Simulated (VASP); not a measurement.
# CoO (P6_3mc) in VASP: single point with r2SCAN+U

Aim: the single point of CoO with r2SCAN+U.

All numbers are computed with VASP 6.6.1; they aren't measurements. Logs are shortened: lines on timing, memory, paths and dates and some standing lists are left out, and cuts for length are marked.

## 1. The cell of the first run

It takes space group P6_3mc (No. 186, hexagonal). The conventional cell has a = 3.244 Å, b = 3.244 Å, c = 5.203 Å, α = 90.00°, β = 90.00°, γ = 120.00°. Within 2.6 Å of Co (site symmetry 3m) lie 4 O at 1.97 to 1.98 Å. O (site symmetry 3m) has 4 Co at 1.97 to 1.98 Å within 2.6 Å.

## 2. Single point, r2SCAN+U, collinear spin, antiferromagnetic start

File POSCAR:

```
CoO
1.0
    3.2440000000      0.0000000000      0.0000000000
   -1.6220000000      2.8093860000      0.0000000000
    0.0000000000      0.0000000000      5.2030000000
Co O
2 2
Direct
    0.3333330000      0.6666670000      0.0000000000
    0.6666670000      0.3333330000      0.5000000000
    0.3333330000      0.6666670000      0.3780000000
    0.6666670000      0.3333330000      0.8780000000
```

File INCAR.step1:

```
  PREC = Accurate
  ENCUT = 660
  ISMEAR = -1
  SIGMA = 0.1
  LREAL = False
  LASPH = True
  NELM = 200
  ISPIN = 2
  MAGMOM = 3 -3 0 0
  LMAXMIX = 4
  LDAU = True
  LDAUTYPE = 2
  LDAUL = 2 -1
  LDAUU = 1.98 0
  LDAUJ = 0 0
  NBANDS = 27
  GGA = PE
  ALGO = Normal
  EDIFF = 1E-5
  LWAVE = True
  LCHARG = False
  GGA_COMPAT = False
```

File INCAR.step2:

```
  PREC = Accurate
  ENCUT = 660
  EDIFF = 1E-6
  ISMEAR = -1
  SIGMA = 0.1
  LREAL = False
  LASPH = True
  NELM = 200
  ALGO = Normal
  ISIF = 2
  LWAVE = False
  LCHARG = False
  ISPIN = 2
  MAGMOM = 3 -3 0 0
  LORBIT = 11
  LMAXMIX = 4
  LDAU = True
  LDAUTYPE = 2
  LDAUL = 2 -1
  LDAUU = 1.98 0
  LDAUJ = 0 0
  LDAUPRINT = 1
  METAGGA = R2SCAN
  LMIXTAU = True
  NBANDS = 27
  ISTART = 1
  GGA_COMPAT = False
```

File KPOINTS:

```
regular mesh
0
Gamma
  8 8 5
```

Potentials or basis: VASP PAW PBE potentials, release 64 (Co, O).

Started as:

```sh
cat potpaw_PBE.64/Co/POTCAR potpaw_PBE.64/O/POTCAR > POTCAR
cp INCAR.step1 INCAR
mpirun -np 1 vasp_std > vasp.out
cp INCAR.step2 INCAR
mpirun -np 1 vasp_std > vasp.out
```

OUTCAR:

```text
PREC = Accurate
   ENCUT = 660
   EDIFF = 1E-6
   ISMEAR = -1
   LREAL = False
   LASPH = True
   NELM = 200
   ISIF = 2
   ISPIN = 2
   LORBIT = 11
   METAGGA = R2SCAN
   ISTART = 1

 ion  position               nearest neighbor table
   1  0.333  0.667  0.000-   3 1.97   4 1.98   4 1.98   4 1.98
   2  0.667  0.333  0.500-   4 1.97   3 1.98   3 1.98   3 1.98
   3  0.333  0.667  0.378-   1 1.97   2 1.98   2 1.98   2 1.98
   4  0.667  0.333  0.878-   2 1.97   1 1.98   1 1.98   1 1.98

  LATTYP: Found a hexagonal cell.
 ALAT       =     3.2440000000
 C/A-ratio  =     1.6038840937

  Lattice vectors:

 A1 = (   3.2440000000,   0.0000000000,   0.0000000000)
 A2 = (  -1.6220000000,   2.8093860000,   0.0000000000)
 A3 = (   0.0000000000,   0.0000000000,   5.2030000000)

Analysis of symmetry for initial positions (statically):
=====================================================================
 Subroutine PRICEL returns:
 Original cell was already a primitive cell.

 Routine SETGRP: Setting up the symmetry group for a
 hexagonal supercell.

 Subroutine GETGRP returns: Found 12 space group operations
 (whereof  6 operations were pure point group operations)
 out of a pool of 24 trial point group operations.

The static configuration has the point symmetry C_3v.
 The point group associated with its full space group is C_6v.

Analysis of symmetry for dynamics (positions and initial velocities):
=====================================================================
 Subroutine PRICEL returns:
 Original cell was already a primitive cell.

 Routine SETGRP: Setting up the symmetry group for a
 hexagonal supercell.

 Subroutine GETGRP returns: Found 12 space group operations
 (whereof  6 operations were pure point group operations)
 out of a pool of 24 trial point group operations.

The dynamic configuration has the point symmetry C_3v.
 The point group associated with its full space group is C_6v.

Analysis of structural, dynamic, and magnetic symmetry:
=====================================================================
 Subroutine PRICEL returns:
 Original cell was already a primitive cell.

 Routine SETGRP: Setting up the symmetry group for a
 hexagonal supercell.

 Subroutine GETGRP returns: Found 12 space group operations
 (whereof  6 operations were pure point group operations)
 out of a pool of 24 trial point group operations.

The overall configuration has the point symmetry C_3v.
 The point group associated with its full space group is C_6v.

 Subroutine INISYM returns: Found 12 space group operations
 (whereof  6 operations are pure point group operations),
 and found     1 'primitive' translations

----------------------------------------------------------------------------------------

                                     Primitive cell

  volume of cell :      47.4183

  direct lattice vectors                    reciprocal lattice vectors
     3.244000000  0.000000000  0.000000000     0.308261406  0.177974832  0.000000000
    -1.622000000  2.809386000  0.000000000     0.000000000  0.355949663  0.000000000
     0.000000000  0.000000000  5.203000000     0.000000000  0.000000000  0.192196810

  length of vectors
     3.244000000  3.243999645  5.203000000     0.355949624  0.355949663  0.192196810

  position of ions in fractional coordinates (direct lattice)
     0.333333000  0.666667000  0.000000000
     0.666667000  0.333333000  0.500000000
[... 141 lines left out ...]
  0.0000  0.0000  0.1307  0.0000 -0.0000
 -0.3975  0.0000  0.0000  0.6693 -0.0000
 -0.0000 -0.3975 -0.0000 -0.0000  0.4026

 occupancies and eigenvectors

  o =  0.1167  v =  0.0000  0.0000  0.0000  0.0000  0.0000  0.0000 -0.5839 -0.0000  0.0000 -0.8118      0.0000  0.0000  0.0000  0.0000  0.0000  0.0000  0.0000  0.0000  0.0000  0.0000
  o =  0.1167  v =  0.0000  0.0000  0.0000  0.0000  0.0000 -0.8118 -0.0000 -0.0000 -0.5839 -0.0000      0.0000  0.0000  0.0000  0.0000  0.0000  0.0000  0.0000  0.0000  0.0000  0.0000
  o =  0.1307  v =  0.0000  0.0000  0.0000  0.0000  0.0000 -0.0000  0.0000 -1.0000 -0.0000  0.0000      0.0000  0.0000  0.0000  0.0000  0.0000  0.0000  0.0000  0.0000  0.0000  0.0000
  o =  0.9552  v =  0.0000  0.0000  0.0000  0.0000  0.0000 -0.0000  0.8118  0.0000  0.0000 -0.5839      0.0000  0.0000  0.0000  0.0000  0.0000  0.0000  0.0000  0.0000  0.0000  0.0000
  o =  0.9552  v =  0.0000  0.0000  0.0000  0.0000  0.0000 -0.5839 -0.0000 -0.0000  0.8118  0.0000      0.0000  0.0000  0.0000  0.0000  0.0000  0.0000  0.0000  0.0000  0.0000  0.0000
  o =  0.9645  v = -0.0000  0.8808 -0.0000  0.0000 -0.4736  0.0000  0.0000  0.0000  0.0000  0.0000      0.0000  0.0000  0.0000  0.0000  0.0000  0.0000  0.0000  0.0000  0.0000  0.0000
  o =  0.9645  v = -0.4736 -0.0000  0.0000  0.8808  0.0000  0.0000  0.0000  0.0000  0.0000  0.0000      0.0000  0.0000  0.0000  0.0000  0.0000  0.0000  0.0000  0.0000  0.0000  0.0000
  o =  0.9836  v = -0.0000 -0.0001 -1.0000 -0.0000 -0.0002  0.0000  0.0000  0.0000  0.0000  0.0000      0.0000  0.0000  0.0000  0.0000  0.0000  0.0000  0.0000  0.0000  0.0000  0.0000
  o =  0.9842  v = -0.0000 -0.4736  0.0002 -0.0000 -0.8808  0.0000  0.0000  0.0000  0.0000  0.0000      0.0000  0.0000  0.0000  0.0000  0.0000  0.0000  0.0000  0.0000  0.0000  0.0000
  o =  0.9842  v =  0.8808 -0.0000  0.0000  0.4736 -0.0000  0.0000  0.0000  0.0000  0.0000  0.0000      0.0000  0.0000  0.0000  0.0000  0.0000  0.0000  0.0000  0.0000  0.0000  0.0000

atom =   2  type =  1  l = 2

 onsite density matrix

spin component  1

  0.4026 -0.0000 -0.0000  0.3975 -0.0000
 -0.0000  0.6693 -0.0000  0.0000  0.3975
 -0.0000 -0.0000  0.1307 -0.0000 -0.0000
  0.3975  0.0000 -0.0000  0.6693  0.0000
 -0.0000  0.3975 -0.0000  0.0000  0.4026

spin component  2

  0.9798  0.0000 -0.0000 -0.0082  0.0000
  0.0000  0.9690  0.0000  0.0000 -0.0082
 -0.0000  0.0000  0.9836  0.0000 -0.0000
 -0.0082  0.0000  0.0000  0.9690 -0.0000
  0.0000 -0.0082 -0.0000 -0.0000  0.9798

 occupancies and eigenvectors

  o =  0.1167  v =  0.0000  0.5839 -0.0000 -0.0000 -0.8118  0.0000  0.0000  0.0000  0.0000  0.0000      0.0000  0.0000  0.0000  0.0000  0.0000  0.0000  0.0000  0.0000  0.0000  0.0000
  o =  0.1167  v =  0.8118 -0.0000  0.0000 -0.5839  0.0000  0.0000  0.0000  0.0000  0.0000  0.0000      0.0000  0.0000  0.0000  0.0000  0.0000  0.0000  0.0000  0.0000  0.0000  0.0000
  o =  0.1307  v = -0.0000 -0.0000 -1.0000  0.0000  0.0000  0.0000  0.0000  0.0000  0.0000  0.0000      0.0000  0.0000  0.0000  0.0000  0.0000  0.0000  0.0000  0.0000  0.0000  0.0000
  o =  0.9552  v =  0.0000  0.8118 -0.0000  0.0000  0.5839  0.0000  0.0000  0.0000  0.0000  0.0000      0.0000  0.0000  0.0000  0.0000  0.0000  0.0000  0.0000  0.0000  0.0000  0.0000
  o =  0.9552  v = -0.5839  0.0000  0.0000 -0.8118  0.0000  0.0000  0.0000  0.0000  0.0000  0.0000      0.0000  0.0000  0.0000  0.0000  0.0000  0.0000  0.0000  0.0000  0.0000  0.0000
  o =  0.9645  v =  0.0000  0.0000  0.0000  0.0000  0.0000  0.0000 -0.8808 -0.0000  0.0000 -0.4736      0.0000  0.0000  0.0000  0.0000  0.0000  0.0000  0.0000  0.0000  0.0000  0.0000
  o =  0.9645  v =  0.0000  0.0000  0.0000  0.0000  0.0000  0.4736  0.0000  0.0000  0.8808  0.0000      0.0000  0.0000  0.0000  0.0000  0.0000  0.0000  0.0000  0.0000  0.0000  0.0000
  o =  0.9836  v =  0.0000  0.0000  0.0000  0.0000  0.0000  0.0000 -0.0001  1.0000 -0.0000  0.0002      0.0000  0.0000  0.0000  0.0000  0.0000  0.0000  0.0000  0.0000  0.0000  0.0000
  o =  0.9842  v =  0.0000  0.0000  0.0000  0.0000  0.0000  0.0000  0.4736  0.0002 -0.0000 -0.8808      0.0000  0.0000  0.0000  0.0000  0.0000  0.0000  0.0000  0.0000  0.0000  0.0000
  o =  0.9842  v =  0.0000  0.0000  0.0000  0.0000  0.0000  0.8808 -0.0000 -0.0000 -0.4736  0.0000      0.0000  0.0000  0.0000  0.0000  0.0000  0.0000  0.0000  0.0000  0.0000  0.0000

 number of electron      30.0000002 magnetization      -0.0000000

 Free energy of the ion-electron system (eV)
  ---------------------------------------------------
  ext. energy  EPLUGINS =         0.00000000
  ---------------------------------------------------
  free energy    TOTEN  =       -41.69077746 eV

  energy without entropy =      -41.69071185  energy(sigma->0) =      -41.69074466

 E-fermi :   5.7614     XC(G=0): -11.5899

 val. band max:        4.8678134737   @ k =   0.0000   0.0000   0.4000
 cond. band min:       6.2770146268   @ k =   0.0000   0.0000   0.0000
 fundamental gap:      1.4092011531
 Fermi energy:         5.7614069932

 spin component 1

 k-point     1 :       0.0000    0.0000    0.0000
  band No.  band energies     occupation
      1     -14.8411      1.00000
      2     -14.1890      1.00000
      3      -1.0791      1.00000
      4      -1.0695      1.00000
      5      -1.0694      1.00000
      6      -0.3873      1.00000
[... 1433 lines left out ...]
     26      20.3494      0.00000
     27      21.5306      0.00000

 [... further k-points ...]
[... 5 lines left out ...]
  --------------------------------------------------------------------------------------
  -------------------------------------------------------------------------------------
  Total        0.1139312      0.1139312     -0.2012516      0.0000000      0.0000000     -0.0000000
  in kB        3.8495257      3.8495245     -6.7999221      0.0000000      0.0000000     -0.0000000
  external PRESSURE =       0.2997094 kB  Pullay stress =       0.0000000 kB

 VOLUME and BASIS-vectors are now :
 -----------------------------------------------------------------------------
  energy-cutoff  :      660.00
  volume of cell :       47.42
      direct lattice vectors                 reciprocal lattice vectors
     3.244000000  0.000000000  0.000000000     0.308261406  0.177974832  0.000000000
    -1.622000000  2.809386000  0.000000000     0.000000000  0.355949663  0.000000000
     0.000000000  0.000000000  5.203000000     0.000000000  0.000000000  0.192196810

 POSITION                                       TOTAL-FORCE (eV/Angst)
 -----------------------------------------------------------------------------------
     -0.00000      1.87292      0.00000        -0.000000      0.000000      0.118120
      1.62200      0.93646      2.60150         0.000000      0.000000      0.118120
     -0.00000      1.87292      1.96673         0.000000      0.000000     -0.118120
      1.62200      0.93646      4.56823        -0.000000     -0.000000     -0.118120
 -----------------------------------------------------------------------------------
    total drift:                               -0.001492      0.000861     -0.018357

  FREE ENERGIE OF THE ION-ELECTRON SYSTEM (eV)
  ---------------------------------------------------
  free  energy   TOTEN  =       -41.6907774620 eV

  energy  without entropy=      -41.6907118490  energy(sigma->0) =      -41.69074466

 total charge

# of ion       s       p       d       tot
------------------------------------------
    1        0.350   0.439   7.131   7.919
    2        0.350   0.439   7.131   7.919
    3        1.547   3.507   0.000   5.054
    4        1.547   3.507   0.000   5.054
--------------------------------------------------
tot          3.794   7.891  14.262  25.948

 magnetization (x)

# of ion       s       p       d       tot
------------------------------------------
    1        0.023   0.051   2.606   2.680
    2       -0.023  -0.051  -2.606  -2.680
    3       -0.008  -0.084   0.000  -0.093
    4        0.008   0.084   0.000   0.093
--------------------------------------------------
tot          0.000   0.000   0.000   0.000
```

It took 9.4 min on 1 thread of Oxide Virtual Turin-like, shared host; peak memory 0.25 GiB.

Results:

- Free energy: -41.6908 eV
- Pressure: 0.0 GPa
- Largest force: 0.118 eV/Å
- Band gap on the k mesh: 1.41 eV (least direct gap 1.49 eV)
- Net moment: 0.00 μB per cell
- Site moments: Co +2.68, -2.68; O -0.09, +0.09 μB
- Valence electrons inside the program's atomic spheres: Co 7.92; O 5.05

Forces in eV/Å, atoms in the order of the input:
```
Co   0.000  0.000  0.118
Co   0.000  0.000  0.118
O    0.000  0.000 -0.118
O    0.000  0.000 -0.118
```

Levels at points of the mesh, in eV from the valence-band top:
Spin up:
| k point | band 13 | band 14 | band 15 | band 16 | band 17 | band 18 |
| --- | --- | --- | --- | --- | --- | --- |
| (0.00, 0.00, 0.00) | -1.15 | -0.08 | -0.08 | 1.41 | 3.86 | 4.57 |
| (0.50, 0.00, 0.00) | -1.58 | -0.61 | -0.06 | 2.49 | 3.16 | 3.83 |
Spin down:
| k point | band 13 | band 14 | band 15 | band 16 | band 17 | band 18 |
| --- | --- | --- | --- | --- | --- | --- |
| (0.00, 0.00, 0.00) | -1.15 | -0.08 | -0.08 | 1.41 | 3.86 | 4.57 |
| (0.50, 0.00, 0.00) | -1.58 | -0.61 | -0.06 | 2.49 | 3.16 | 3.83 |

Eigenvalues of the final occupation matrices:
| site | spin | trace | eigenvalues |
| --- | --- | --- | --- |
| site 1 d | 1 | 4.88 | 0.96 0.96 0.98 0.98 0.98 |
| site 1 d | 2 | 2.27 | 0.12 0.12 0.13 0.96 0.96 |
| site 2 d | 1 | 2.27 | 0.12 0.12 0.13 0.96 0.96 |
| site 2 d | 2 | 4.88 | 0.96 0.96 0.98 0.98 0.98 |

Caveat: the PAW data sets were made with another functional, which shifts forces and pressure a little. The state reached can hang on the start; a lower one may exist.
